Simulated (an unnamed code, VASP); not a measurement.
**GaSb: VASP beside the unnamed code**

```
CELL_PARAMETERS angstrom
0.04865 3.09246 3.09246
3.09246 0.04865 3.09246
3.09246 3.09246 0.04865
ATOMIC_POSITIONS crystal
Ga 0.00108 0.00108 0.00108
Sb 0.24892 0.24892 0.24892
```

Change from the starting cell: strained cell.

Alike in both runs: functional PBEsol; k mesh 12 × 12 × 12; occupations gaussian, width 0.1 eV; no spin polarisation.

The unnamed code relaxed the structure, and its values are those at the end. VASP's run is a single point on that final structure, the one shown.

|  | VASP | unnamed code |
| --- | --- | --- |
| version | VASP 6.6.1 | unnamed code |
| potentials or method | VASP PAW PBE potentials, release 64 (Ga_d, Sb), cutoff 500 eV | scalar-relativistic, plane waves, PAW |
| valence electrons in the cell | 18 | 28 |

|  | VASP | unnamed code | unnamed code less VASP |
| --- | --- | --- | --- |
| gap on the k mesh at the Fermi level (eV) | none | none | - |
| pressure (GPa) | -0.5 | -0.6 | -0.09 |

VASP's potentials were made for PBE, not for PBEsol. A gap of «none» marks a metal or a gap that the smearing closes. VASP's potentials hold 18 valence electrons a cell and the unnamed code's 28, so a difference there can come from the potentials and not from the codes. The unnamed code's warnings: stress scf threshold loose.

Spin-orbit coupling is off throughout.

Run times:

|  | VASP | unnamed code |
| --- | --- | --- |
| wall time | not given | 11 s |
| run on | 1 core | 4 threads |
| processor | Intel Xeon 6975P-C | Intel Xeon Platinum 8259CL (Skylake/Cascade Lake) |
| launch command | `mpirun -np 1 vasp_std > vasp.out` | `dft run input.yaml --threads 4 --pin off --max-ram 8192MiB --backend cpu --events-out ev --progress --plain --runs-dir out` |

Each run was timed once on a host shared with other jobs, which can slow it. The unnamed code's time covers its whole relaxation, of 3 steps. The unnamed code was a development build.
